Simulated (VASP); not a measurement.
Input of a VASP 6.6.1 run:

POSCAR

```
Pt
1.0
    0.0000000000      1.9613408845      1.9613408845
    1.9613408845      0.0000000000      1.9613408845
    1.9613408845      1.9613408845      0.0000000000
Pt
1
Direct
    0.0000000000      0.0000000000      0.0000000000
```

INCAR.step1

```
SYSTEM = Pt
  PREC = Accurate
  ENCUT = 600
  ISMEAR = -1
  SIGMA = 0.1
  LREAL = .FALSE.
  LASPH = .TRUE.
  NELM = 100
  GGA = PE
  ALGO = Normal
  EDIFF = 1E-4
  LWAVE = .TRUE.
  LCHARG = .FALSE.
```

File INCAR.step2:

```
SYSTEM = Pt
  PREC = Accurate
  ENCUT = 600
  EDIFF = 1E-6
  ISMEAR = -1
  SIGMA = 0.1
  LREAL = .FALSE.
  LASPH = .TRUE.
  NELM = 100
  ALGO = Normal
  ISIF = 3
  LWAVE = .FALSE.
  LCHARG = .FALSE.
  METAGGA = R2SCAN
  LMIXTAU = .TRUE.
  IBRION = 2
  NSW = 60
  EDIFFG = -0.005
  ISTART = 1
```

The input KPOINTS:

```
regular mesh
0
G
  19 19 19
  0 0 0
```

Potentials or basis: VASP PAW PBE potentials, release 64 (Pt).

The run is started by

```console
$ cat potpaw_PBE.64/Pt/POTCAR > POTCAR
$ cp INCAR.step1 INCAR
$ mpirun -np 1 vasp_std > vasp.out
$ cp INCAR.step2 INCAR
$ mpirun -np 1 vasp_std > vasp.out
```

Question: What does it give for the relaxed volume?

Answer: 15.35 Å³/atom.

Question: What does it give for the relaxed cell?

Answer: a = 2.790 Å, b = 2.790 Å, c = 2.790 Å, α = 60.00°, β = 60.00°, γ = 60.00°.

Question: Estimate the space group after relaxing (to 0.1 Å).

Answer: Fm-3m (No. 225).

The path:
```csv
step,energy change (eV),largest force (eV/Å),pressure (GPa),volume (Å³)
1,0.0000,0.0000,4.90,15.09
2,0.0256,0.0000,-11.61,16.12
3,-0.0039,0.0000,-0.07,15.36
4,-0.0039,0.0000,-0.03,15.35
```

Caveat: the PAW data sets were made with another functional, which shifts forces and pressure a little.

Time and hardware: the r2SCAN cell relaxation behind this took 6.4 min on one MPI rank of AMD EPYC 7R13 (Zen 3). The host was shared with other jobs, which can slow a run.
